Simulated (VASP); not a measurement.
PtSe2, 3 atoms in the cell. The cell holds a slab with vacuum, 3 atoms: a = 3.662 Å, b = 3.662 Å, c = 23.700 Å, α = 90.00°, β = 90.00°, γ = 120.00°. 

| Item | Value |
| --- | --- |
| Program | VASP 6.6.1 |
| Task | single point |
| Functional | PBE |
| Dispersion | D3(BJ) |
| Potentials or basis | VASP PAW PBE potentials, release 64 (Se, Pt) |
| Cutoff | 400 eV |
| k mesh | 12 × 12 × 1 |
| Occupations | gaussian, width 0.04 eV |
| Spin | no spin polarisation |
| Dipole correction | yes |
| Further INCAR settings | ALGO = Normal; EDIFF = 1e-06; NBANDS = 18; NELMDL = -8 |

Potentials or basis: VASP PAW PBE potentials, release 64 (Se, Pt).

The run is started by

```bash
$ cat potpaw_PBE.64/Se/POTCAR potpaw_PBE.64/Pt/POTCAR > POTCAR
$ mpirun -np 1 vasp_std > vasp.out
```

Hardware: 1 thread of Intel Xeon 8259CL (shared host).

How long does it take, and how much memory?

Run time: 110 s on 1 thread of Intel Xeon 8259CL, with other jobs on the host, peak memory 0.31 GiB. Counts: scf iterations 28, k points 19.
